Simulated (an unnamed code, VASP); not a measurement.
## One calculation of Na, two programs

The input INCAR:

```
PREC = Accurate ; ENCUT = 520
EDIFF = 1E-6 ; ISMEAR = -1
SIGMA = 0.1 ; LREAL = False
LASPH = True ; NELM = 100
ALGO = Normal ; ISIF = 2
LWAVE = False ; LCHARG = False
GGA = RP ; NBANDS = 14
```

File KPOINTS:

```
regular mesh
0
Gamma
  11 11 6
```

The input POSCAR:

```
Na
1.0
    3.8744238179      0.0000000000      0.0000000000
   -1.9372119089      3.3553494513      0.0000000000
    0.0000000000      0.0000000000      6.3272672787
Na
2
Direct
    0.3333333333      0.6666666667      0.2500000000
    0.6666666667      0.3333333333      0.7500000000
```

Input for the unnamed code:

```yaml
crystal:
  lattice:
    - [3.8744238179, 0.0, 0.0]
    - [-1.9372119089, 3.3553494513, 0.0]
    - [0.0, 0.0, 6.3272672787]
  atoms:
    - { symbol: Na, position: [0.3333333333, 0.6666666667, 0.25] }
    - { symbol: Na, position: [0.6666666667, 0.3333333333, 0.75] }
hamiltonian:
  xc: rpbe
  pseudopotentials:
    kind: paw
    paw:
      Na: "pseudopotentials/Na.paw"
basis:
  ecutwfc: 420
  fft_grid_basis: typed
kpoints:
  mp_grid: { grid: [11, 11, 6], shift: [0, 0, 0] }
magnetization:
  spin_polarized: false
scf:
  occupations: { method: fermi_dirac, width: 0.1 }
  lower_state_search: "off"
output:
  stress: true
```

Alike in both runs: task single point; functional RPBE; k mesh 11 × 11 × 6; occupations fermi-dirac, width 0.1 eV; no spin polarisation.

```csv
,VASP,unnamed code
version,VASP 6.6.1,unnamed code
potentials or method,"VASP PAW PBE potentials, release 64 (Na_pv)","plane waves (420 eV) with PAW, scalar-relativistic"
plane-wave cutoff (eV),520,420
valence electrons in the cell,14,18
```

The unnamed code gave:

* pressure (GPa): -0.2
* traceless stress, the component that is largest in VASP (GPa): 0.08

**Question.** Estimate VASP's values.

**Answer.** Pressure (GPa): -0.2; traceless stress, the component that is largest in VASP (GPa): 0.07.

VASP's potentials were made for PBE, not for RPBE. With one functional, cell and mesh, what is left measures potentials, basis and numerics. VASP's potentials hold 14 valence electrons a cell and the unnamed code's 18, so a difference there can come from the potentials and not from the codes.

Time and hardware:

- unnamed code: 1.3 s of wall time on 2 threads of an Arm Neoverse V2.

Each run was timed once on a host shared with other jobs, which can slow it. A run may also have computed things that aren't shown. The unnamed code was a development build.
